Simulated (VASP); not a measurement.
Wanted: the native input for a VASP 6.6.1 run.

```
Task                   : single point
Functional             : PBEsol
Potentials or basis    : VASP PAW PBE potentials, release 64 (Ni_sv_GW, O)
Cutoff                 : 700 eV
k mesh                 : 12 × 12 × 6
Occupations            : gaussian, width 0.05 eV
Spin                   : no spin polarisation
Dipole correction      : no
Further INCAR settings : ALGO = Normal; EDIFF = 1e-06; NBANDS = 22
```

The structure of NiO2 lies in POSCAR:

```
NiO2
1.0
    2.8624235356      0.0000000000      0.0000000000
   -1.4312117678      2.4789314982      0.0000000000
    0.0000000000      0.0000000000      4.7038205961
Ni O
1 2
Direct
    0.0000000000      0.0000000000      0.5000000000
    0.6666666667      0.3333333333      0.6373845568
    0.3333333333      0.6666666667      0.3626154432
```

This cell differs from its parent crystal: atoms shifted along a free coordinate, c/a of the conventional cell at fixed volume 1.6433.

These files were run (other wordings do the same):

INCAR

```
SYSTEM = NiO2
  ALGO = Normal
  EDIFF = 1E-6
  ENCUT = 700
  GGA = PS
  GGA_COMPAT = .FALSE.
  ISIF = 2
  ISMEAR = 0
  LASPH = .TRUE.
  LCHARG = .FALSE.
  LREAL = .FALSE.
  LWAVE = .FALSE.
  NBANDS = 22
  NELM = 120
  PREC = Accurate
  SIGMA = 0.05
```

KPOINTS

```
k-points
0
G
  12 12 6
  0 0 0
```

Potentials or basis: VASP PAW PBE potentials, release 64 (Ni_sv_GW, O).

The run is started by

```sh
$ cat potpaw_PBE.64/Ni_sv_GW/POTCAR potpaw_PBE.64/O/POTCAR > POTCAR
$ mpirun -np 1 vasp_std > vasp.out
```

It gave:

```
Pressure               : 33.2 GPa
Largest force          : 5.005 eV/Å
Band gap on the k mesh : 0.65 eV (least direct gap 0.98 eV)
```

Caveat: the cell stands under pressure; the PAW data sets were made with another functional, which shifts forces and pressure a little; the run has no spin polarisation.

Wall time 3.2 min on 1 thread of AMD EPYC 7R43 64-Core Processor (Zen 3), with other jobs on the host, peak memory 0.24 GiB.
